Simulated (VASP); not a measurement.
# NiO (rocksalt type) (Fm-3m) in VASP: a series of runs, part 2 of 2

VASP 6.6.1.

### Step 3. Single point, PBE, collinear spin, ferromagnetic start (volume scaled by 0.97)

INCAR

```
PREC = Accurate
ENCUT = 520
EDIFF = 1E-6
ISMEAR = -1
SIGMA = 0.03
LREAL = F
LASPH = T
NELM = 150
ALGO = Normal
ISIF = 2
LWAVE = F
LCHARG = F
ISPIN = 2
MAGMOM = 1.5 0
LORBIT = 11
LMAXMIX = 4
GGA = PE
NBANDS = 19
```

KPOINTS

```
regular mesh
0
Gamma
  16 16 16
```

POSCAR

```
NiO
1.0
    0.0000000000      2.0871816896      2.0871816896
    2.0871816896      0.0000000000      2.0871816896
    2.0871816896      2.0871816896      0.0000000000
Ni O
1 1
Direct
    0.0000000000      0.0000000000      0.0000000000
    0.5000000000      0.5000000000      0.5000000000
```

Potentials or basis: VASP PAW PBE potentials, release 64 (Ni, O).

Run with:

```bash
$ cat potpaw_PBE.64/Ni/POTCAR potpaw_PBE.64/O/POTCAR > POTCAR
$ mpirun -np 1 vasp_std > vasp.out
```

Wall time 2 min (1 thread of AMD EPYC 7R43 (Zen 3), shared host); peak memory 0.17 GiB.

Results (log left out):

```yaml
Free_energy: -11.4723 eV
Pressure: 4.8 GPa
Net_moment: 1.70 μB per cell
Site_moments: Ni +1.40; O +0.26 μB
Valence_electrons_inside_the_program's_atomic_spheres: Ni 8.99; O 4.98
```

Levels at points of the mesh, in eV from the Fermi level:
Spin up:
```tsv
k point	band 7	band 8	band 9	band 10	band 11	band 12
(0.00, 0.00, 0.00)	-2.66	-2.66	-2.66	1.51	17.83	18.91
(0.50, 0.00, 0.00)	-1.43	0.28	0.28	5.57	9.95	13.99
(0.50, 0.50, 0.00)	-2.23	-1.65	-1.65	6.12	10.54	12.20
```
Spin down:
```
           k point  band 5  band 6  band 7  band 8  band 9  band 10
(0.00, 0.00, 0.00)   -1.87   -1.87   -1.87   -0.66   -0.65     1.85
(0.50, 0.00, 0.00)   -0.98   -0.98   -0.60    2.17    2.17     5.73
(0.50, 0.50, 0.00)   -2.85   -0.78   -0.78   -0.23    0.31     6.56
```

Caveat: the cell differs from its parent crystal (volume scaled by 0.97); a cell with one magnetic atom can't hold antiferromagnetic order, which such compounds often take; semilocal functionals often make such compounds metallic where correlation or magnetic order opens a gap, which also shifts bond lengths.

### Step 4. Single point, PBE, collinear spin, ferromagnetic start

This run uses another cell than the first one, of 9.37 Å³/atom, 1.063 times its volume.

INCAR

```
  PREC = Accurate
  ENCUT = 520
  EDIFF = 1E-7
  ISMEAR = -1
  SIGMA = 0.03
  LREAL = False
  LASPH = True
  NELM = 150
  ALGO = Normal
  ISIF = 2
  LWAVE = False
  LCHARG = True
  ISPIN = 2
  MAGMOM = 1.5 0
  LORBIT = 11
  LMAXMIX = 4
  GGA = PE
  LELF = True
  LVHAR = True
  NBANDS = 19
```

KPOINTS

```
Automatic mesh
0
Gamma
  16 16 16
```

POSCAR

```
NiO
1.0
    0.0000000000      2.1084809331      2.1084809331
    2.1084809331      0.0000000000      2.1084809331
    2.1084809331      2.1084809331      0.0000000000
Ni O
1 1
Direct
    0.0000000000      0.0000000000      0.0000000000
    0.5000000000      0.5000000000      0.5000000000
```

Run with:

```bash
$ cat potpaw_PBE.64/Ni/POTCAR potpaw_PBE.64/O/POTCAR > POTCAR
$ mpirun -np 1 vasp_std > vasp.out
```

Wall time 2.8 min (1 thread of AMD EPYC 7R43 (Zen 3), shared host); peak memory 0.17 GiB.

It converged, with:

| Property | Result |
| --- | --- |
| Free energy | -11.4807 eV |
| Pressure | -0.4 GPa |
| Net moment | 1.78 μB per cell |
| Site moments | Ni +1.46; O +0.27 μB |
| Valence electrons inside the program's atomic spheres | Ni 8.93; O 4.97 |

Levels at points of the mesh, in eV from the Fermi level:
Spin up:
| k point | band 5 | band 6 | band 7 | band 8 | band 9 | band 10 | band 11 | band 12 | band 13 | band 14 |
| --- | --- | --- | --- | --- | --- | --- | --- | --- | --- | --- |
| (0.00, 0.00, 0.00) | -2.87 | -2.87 | -2.60 | -2.60 | -2.60 | 1.39 | 17.77 | 18.71 | 18.71 | 18.71 |
| (0.50, 0.00, 0.00) | -1.95 | -1.95 | -1.43 | 0.23 | 0.23 | 5.55 | 9.70 | 13.83 | 13.83 | 20.93 |
| (0.50, 0.50, 0.00) | -3.41 | -2.79 | -2.29 | -1.65 | -1.65 | 5.95 | 10.39 | 12.11 | 16.27 | 16.27 |
Spin down:
```csv
k point,band 4,band 5,band 6,band 7,band 8,band 9,band 10,band 11
"(0.00, 0.00, 0.00)",-2.35,-1.77,-1.77,-1.77,-0.53,-0.53,1.74,17.71
"(0.50, 0.00, 0.00)",-4.59,-0.93,-0.93,-0.57,2.17,2.18,5.72,10.22
"(0.50, 0.50, 0.00)",-3.66,-2.69,-0.75,-0.75,-0.13,0.35,6.41,10.75
```

Caveat: a cell with one magnetic atom can't hold antiferromagnetic order, which such compounds often take; semilocal functionals often make such compounds metallic where correlation or magnetic order opens a gap, which also shifts bond lengths. With open d or f shells a metallic result of PBE can be an artefact of self-interaction; +U or a hybrid may open a gap.

### Step 5. Single point, PBE, collinear spin, ferromagnetic start (volume scaled by 1.03)

INCAR

```
SYSTEM = NiO
ALGO = Normal ; EDIFF = 1E-7
ENCUT = 520 ; GGA = PE
ISIF = 2 ; ISMEAR = -1
ISPIN = 2 ; LASPH = .TRUE.
LCHARG = .FALSE. ; LMAXMIX = 4
LORBIT = 11 ; LREAL = .FALSE.
LWAVE = .FALSE. ; MAGMOM = 1.5 0
NBANDS = 19 ; NELM = 150
PREC = Accurate ; SIGMA = 0.03
```

KPOINTS

```
k-points
0
G
  16 16 16
  0 0 0
```

POSCAR

```
NiO
1.0
    0.0000000000      2.1293583397      2.1293583397
    2.1293583397      0.0000000000      2.1293583397
    2.1293583397      2.1293583397      0.0000000000
Ni O
1 1
Direct
    0.0000000000      0.0000000000      0.0000000000
    0.5000000000      0.5000000000      0.5000000000
```

Run with:

```bash
$ cat potpaw_PBE.64/Ni/POTCAR potpaw_PBE.64/O/POTCAR > POTCAR
$ mpirun -np 1 vasp_std > vasp.out
```

Run time: 2.7 min. Hardware: 1 thread of AMD EPYC 7R43 (Zen 3), shared host; peak memory 0.17 GiB.

It converged, with:

| Quantity | Value |
| --- | --- |
| Free energy | -11.4715 eV |
| Pressure | -5.1 GPa |
| Net moment | 1.84 μB per cell |
| Site moments | Ni +1.51; O +0.29 μB |
| Valence electrons inside the program's atomic spheres | Ni 8.88; O 4.95 |

Levels at points of the mesh, in eV from the Fermi level:
Spin up:
| k point | band 6 | band 7 | band 8 | band 9 | band 10 | band 11 | band 12 | band 13 |
| --- | --- | --- | --- | --- | --- | --- | --- | --- |
| (0.00, 0.00, 0.00) | -2.70 | -2.54 | -2.54 | -2.54 | 1.27 | 17.71 | 18.52 | 18.52 |
| (0.50, 0.00, 0.00) | -1.94 | -1.42 | 0.18 | 0.18 | 5.52 | 9.46 | 13.67 | 13.67 |
| (0.50, 0.50, 0.00) | -2.80 | -2.35 | -1.65 | -1.65 | 5.80 | 10.24 | 12.02 | 15.97 |
Spin down:
```
           k point  band 4  band 5  band 6  band 7  band 8  band 9  band 10  band 11
(0.00, 0.00, 0.00)   -2.16   -1.69   -1.69   -1.69   -0.43   -0.43     1.63    17.64
(0.50, 0.00, 0.00)   -4.33   -0.88   -0.88   -0.54    2.17    2.17     5.70    10.01
(0.50, 0.50, 0.00)   -3.44   -2.55   -0.72   -0.72   -0.05    0.38     6.27    10.61
```

Caveat: the cell differs from its parent crystal (volume scaled by 1.03); a cell with one magnetic atom can't hold antiferromagnetic order, which such compounds often take; semilocal functionals often make such compounds metallic where correlation or magnetic order opens a gap, which also shifts bond lengths.

### Step 6. Single point, PBE, collinear spin, ferromagnetic start (volume scaled by 1.06)

INCAR

```
PREC = Accurate
ENCUT = 520
EDIFF = 1E-7
ISMEAR = -1
SIGMA = 0.03
LREAL = False
LASPH = True
NELM = 150
ALGO = Normal
ISIF = 2
LWAVE = False
LCHARG = True
ISPIN = 2
MAGMOM = 1.5 0
LORBIT = 11
LMAXMIX = 4
GGA = PE
LELF = True
LVHAR = True
NBANDS = 19
```

KPOINTS

```
regular mesh
0
Gamma
  16 16 16
```

POSCAR

```
NiO
1.0
    0.0000000000      2.1498341952      2.1498341952
    2.1498341952      0.0000000000      2.1498341952
    2.1498341952      2.1498341952      0.0000000000
Ni O
1 1
Direct
    0.0000000000      0.0000000000      0.0000000000
    0.5000000000      0.5000000000      0.5000000000
```

Potentials or basis: VASP PAW PBE potentials, release 64 (Ni, O).

Run with:

```bash
$ cat potpaw_PBE.64/Ni/POTCAR potpaw_PBE.64/O/POTCAR > POTCAR
$ mpirun -np 1 vasp_std > vasp.out
```

It took 2.6 min on 1 thread of AMD EPYC 7R43 (Zen 3), shared host; peak memory 0.17 GiB.

The run converged. Its results:

```yaml
Free_energy: -11.4471 eV
Pressure: -9.1 GPa
Net_moment: 1.89 μB per cell
Site_moments: Ni +1.54; O +0.30 μB
Valence_electrons_inside_the_program's_atomic_spheres: Ni 8.83; O 4.94
```

Levels at points of the mesh, in eV from the Fermi level:
Spin up:
| k point | band 5 | band 6 | band 7 | band 8 | band 9 | band 10 | band 11 | band 12 | band 13 | band 14 |
| --- | --- | --- | --- | --- | --- | --- | --- | --- | --- | --- |
| (0.00, 0.00, 0.00) | -2.55 | -2.55 | -2.48 | -2.48 | -2.48 | 1.16 | 17.65 | 18.34 | 18.34 | 18.34 |
| (0.50, 0.00, 0.00) | -1.92 | -1.92 | -1.41 | 0.13 | 0.13 | 5.50 | 9.23 | 13.52 | 13.52 | 20.26 |
| (0.50, 0.50, 0.00) | -3.19 | -2.80 | -2.39 | -1.64 | -1.64 | 5.65 | 10.10 | 11.94 | 15.69 | 15.69 |
Spin down:
| k point | band 3 | band 4 | band 5 | band 6 | band 7 | band 8 | band 9 | band 10 | band 11 | band 12 |
| --- | --- | --- | --- | --- | --- | --- | --- | --- | --- | --- |
| (0.00, 0.00, 0.00) | -1.99 | -1.99 | -1.61 | -1.61 | -1.61 | -0.35 | -0.35 | 1.53 | 17.57 | 18.55 |
| (0.50, 0.00, 0.00) | -4.10 | -4.10 | -0.84 | -0.84 | -0.51 | 2.16 | 2.16 | 5.67 | 9.79 | 13.82 |
| (0.50, 0.50, 0.00) | -3.23 | -3.23 | -2.42 | -0.70 | -0.70 | 0.02 | 0.40 | 6.13 | 10.48 | 12.18 |

Caveat: the cell differs from its parent crystal (volume scaled by 1.06); a cell with one magnetic atom can't hold antiferromagnetic order, which such compounds often take; semilocal functionals often make such compounds metallic where correlation or magnetic order opens a gap, which also shifts bond lengths.

### Step 7. Overview

```tsv
cell	gap on the mesh (eV)	pressure (GPa)	moment (μB)
a = 2.921 Å, angles 60.0°, 2 atoms	none	11.0	1.59
a = 2.952 Å, angles 60.0°, 2 atoms	none	4.8	1.70
a = 2.982 Å, angles 60.0°, 2 atoms	none	-0.4	1.78
a = 3.011 Å, angles 60.0°, 2 atoms	none	-5.1	1.84
a = 3.040 Å, angles 60.0°, 2 atoms	none	-9.1	1.89
```

Alike in all rows: task single point; level PBE; potentials or basis VASP PAW PBE potentials, release 64 (Ni, O); spin collinear, ferromagnetic start; k mesh 16 × 16 × 16; cutoff (eV) 520; smearing fermi-dirac 0.03 eV.

Caveats: a cell with one magnetic atom can't hold antiferromagnetic order, which such compounds often take; semilocal functionals often make such compounds metallic where correlation or magnetic order opens a gap, which also shifts bond lengths.

Total energies depend on the potentials used, so only differences within one code and one set of settings carry meaning.
